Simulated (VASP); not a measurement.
A run of VASP 6.6.1 is set up as follows.

INCAR

```
SYSTEM = TiAl3
ALGO     = All            ! electronic algorithm
EDIFF    = 1E-6           ! SCF threshold, eV
ENCUT    = 550            ! plane-wave cutoff, eV
GGA_COMPAT= .False.      
ISEARCH  = 1            
ISIF     = 2              ! what is computed and relaxed
ISMEAR   = 0              ! smearing method
KPAR     = 4            
LASPH    = .True.         ! aspherical terms in the spheres
LCHARG   = .False.        ! write CHGCAR
LREAL    = .False.        ! projectors in reciprocal space
LWAVE    = .False.        ! write WAVECAR
NBANDS   = 31             ! bands
NELM     = 300            ! most SCF steps
PREC     = Accurate       ! precision mode
SIGMA    = 0.15           ! smearing width, eV
```

KPOINTS

```
k-points
0
Gamma
  10 8 8
  0 0 0
```

The input POSCAR:

```
TiAl3
1.0
   -3.9105245017      0.0000000000      0.0000000000
    0.0000000000      3.9105245017      3.9105245017
    0.0000000000      3.9105245017     -3.9105245017
Ti Al
2 6
Direct
    0.0000000000      0.4866002630      0.4866002630
    0.0000000000      0.0133997370      0.0133997370
    0.5000000000      0.7500000000      0.7500000000
    0.5000000000      0.2500000000      0.2500000000
    0.5000000000      0.7500000000      0.2500000000
    0.5000000000      0.2500000000      0.7500000000
    0.0000000000      0.5090227049     -0.0090227049
    0.0000000000     -0.0090227049      0.5090227049
```

Potentials or basis: VASP PAW LDA potentials, release 64 (Ti_sv, Al).

Command:

```console
$ cat potpaw_LDA.64/Ti_sv/POTCAR potpaw_LDA.64/Al/POTCAR > POTCAR
$ mpirun -np 4 vasp_std > vasp.out
```

Question: Predict the pressure.

Answer: 0.5 GPa.

Question: Estimate the largest force.

Answer: 0.572 eV/Å.

Question: What does it give for the band gap on the k mesh?

Answer: Zero (bands 21 and 22 overlap by 0.93 eV).

Stress tensor (GPa, compression positive):
```
0.36 0.00 0.00
0.00 1.14 0.00
0.00 0.00 0.08
```

Caveat: the cell differs from its parent crystal (atoms displaced along a vibrational mode).

Timing: the LDA single point behind this (8 atoms in its input) needed 4.2 min of wall time on 4 MPI ranks of Intel Xeon Platinum 8259CL (Skylake/Cascade Lake). The host was shared with other jobs, which can slow a run.
